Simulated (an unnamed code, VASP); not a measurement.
# GaN in VASP and in the unnamed code

```xyz
4
Lattice="3.1832 0.0000 0.0000 -1.5916 2.7567 0.0000 0.0000 0.0000 5.1838" Properties=species:S:1:pos:R:3 pbc="T T T"
Ga    0.0000    1.8378   -0.3188
Ga    1.5916    0.9189    2.2731
N     0.0000    1.8378    2.2731
N     1.5916    0.9189    4.8650
```

Change from the starting cell: polar distortion scaled by 0.00.

Alike in both runs: task single point; functional r2SCAN; k mesh 15 × 15 × 8; no spin polarisation.

|  | VASP | unnamed code |
| --- | --- | --- |
| version | VASP 6.6.1 | unnamed code |
| potentials or method | VASP PAW PBE potentials, release 64 (Ga_d, N) | scalar-relativistic, plane waves, PAW |
| plane-wave cutoff (eV) | 520 | 600 |
| occupations | gaussian, width 0.01 eV | fixed |
| valence electrons in the cell | 36 | 36 |

```tsv
	VASP	unnamed code	unnamed code less VASP
gap on the k mesh at the Fermi level (eV)	2.39	2.39	0.000
least direct gap on the mesh (eV)	2.39	2.39	0.000
pressure (GPa)	11.7	10.4	-1.26
traceless stress, the component that is largest in VASP (GPa)	-12.49	-11.23	+1.259
```

VASP's potentials were made for PBE, not for r2SCAN.

Cost of the runs:

|  | VASP | unnamed code |
| --- | --- | --- |
| wall time | not given | 26 s |
| run on | 1 core | 4 threads |
| processor | Intel Xeon Platinum 8375C (Ice Lake) | AMD EPYC 7R43 (Zen 3) |
| launch command | `mpirun -np 1 vasp_std > vasp.out` | `dft run input.yaml --threads 4 --pin off --max-ram 10240MiB --backend cpu --events-out ev --progress --plain --runs-dir out` |

Each time is that of a single run on a host shared with other jobs, which can slow it. A time includes anything else that the run computed. The unnamed code was a development build.
